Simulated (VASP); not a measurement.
**BAs: single point with PBEsol**

Crystal: BAs.

```
B As
1.0
     0.00000    2.38394    2.38394
     2.38394    0.00000    2.38394
     2.38394    2.38394    0.00000
B As
1 1
Direct
  0.00000 0.00000 0.00000
  0.72483 0.77517 0.77517
```

This cell differs from its parent crystal: atom 2 (As) moved 0.12 Å along x.

```yaml
Program: VASP 6.6.1
Task: single point
Functional: PBEsol
Potentials_or_basis: VASP PAW PBE potentials, release 64 (B, As_d)
Cutoff: 600 eV
k_mesh: 12 × 12 × 12
Occupations: gaussian, width 0.05 eV
Spin: no spin polarisation
```

The pressure is 0.7 GPa. The largest force is 1.944 eV/Å and the band gap on the k mesh is 0.11 eV, indirect (least direct gap 1.78 eV).

Forces on the atoms (eV/Å):
```
B    1.944  0.000  0.000
As  -1.944  0.000  0.000
```

Stress tensor (GPa, compression positive):
```
-0.12  0.00  0.00
 0.00  1.17  5.23
 0.00  5.23  1.17
```

Levels at points of the mesh, in eV from the valence-band top:
| k point | band 6 | band 7 | band 8 | band 9 | band 10 | band 11 | band 12 | band 13 |
| --- | --- | --- | --- | --- | --- | --- | --- | --- |
| (0.00, 0.00, 0.00) | -16.34 | -1.69 | -0.77 | 0.00 | 1.78 | 2.33 | 3.08 | 3.89 |
| (0.50, 0.00, 0.00) | -13.37 | -9.96 | -3.01 | -2.20 | 1.91 | 3.39 | 4.71 | 7.98 |
| (0.00, 0.50, 0.00) | -13.54 | -9.45 | -3.21 | -2.24 | 1.70 | 3.15 | 4.42 | 7.75 |
| (0.50, 0.50, 0.00) | -12.16 | -9.43 | -4.93 | -4.92 | 0.42 | 0.45 | 10.63 | 10.66 |
| (0.00, 0.50, 0.50) | -12.18 | -9.32 | -5.25 | -4.74 | 0.13 | 0.84 | 10.25 | 10.97 |

It took 70 s on 1 thread of Intel(R) Xeon(R) Platinum 8488C (Sapphire Rapids), with other jobs on the host, peak memory 0.27 GiB.

Caveat: the cell differs from its parent crystal (atom 2 (As) moved 0.12 Å along x); the PAW data sets were made with another functional, which shifts forces and pressure a little. A k mesh can miss the band edges.
